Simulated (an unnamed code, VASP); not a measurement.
# Ti3AgN in VASP and in the unnamed code

```
Ag N Ti
1.0
     4.07429    0.00000    0.00000
     0.00000    4.07429    0.00000
     0.00000    0.00000    4.07429
Ag N Ti
1 1 3
Direct
  0.00000 0.00000 0.00000
  0.50000 0.50000 0.50000
  0.00000 0.50000 0.50000
  0.50000 0.00000 0.50000
  0.50000 0.50000 0.00000
```

Alike in both runs: task relaxation of cell and atoms; functional r2SCAN; k mesh 5 × 5 × 5; no spin polarisation.

|  | VASP | unnamed code |
| --- | --- | --- |
| version | VASP 6.6.1 | unnamed code |
| potentials or method | VASP PAW PBE potentials, release 64 (Ag, N, Ti_sv) | PAW plane waves |
| plane-wave cutoff (eV) | 600 | 500 |
| occupations | methfessel-paxton of order 1, width 0.05 eV | cold, width 0.05 eV |
| valence electrons in the cell | 52 | 60 |

VASP gave:

- gap on the k mesh at the Fermi level, each at its own relaxed structure (eV): none
- relaxed volume (Å³/atom): 14.15
- relaxed length of the cell vector where the two differ most in proportion (Å): 4.136

**Question.** Estimate the unnamed code's values.

**Answer.** gap on the k mesh at the Fermi level, each at its own relaxed structure (eV): none; relaxed volume (Å³/atom): 14.09; relaxed length of the cell vector where the two differ most in proportion (Å): 4.130.

VASP's potentials were made for PBE, not for r2SCAN. A gap of «none» marks a metal or a gap that the smearing closes. VASP's potentials hold 52 valence electrons a cell and the unnamed code's 60, so a difference there can come from the potentials and not from the codes.

Run times:

- unnamed code: 21 s of wall time on 1 thread of an Intel Xeon Platinum 8259CL (Skylake/Cascade Lake), started by `dft run input.yaml --threads 1 --pin off --max-ram 2560MiB --backend cpu --events-out ev --progress --plain --runs-dir out`.

Each run was timed once on a host shared with other jobs, which can slow it. The unnamed code's time covers its whole relaxation, of 5 steps. The unnamed code was a development build.
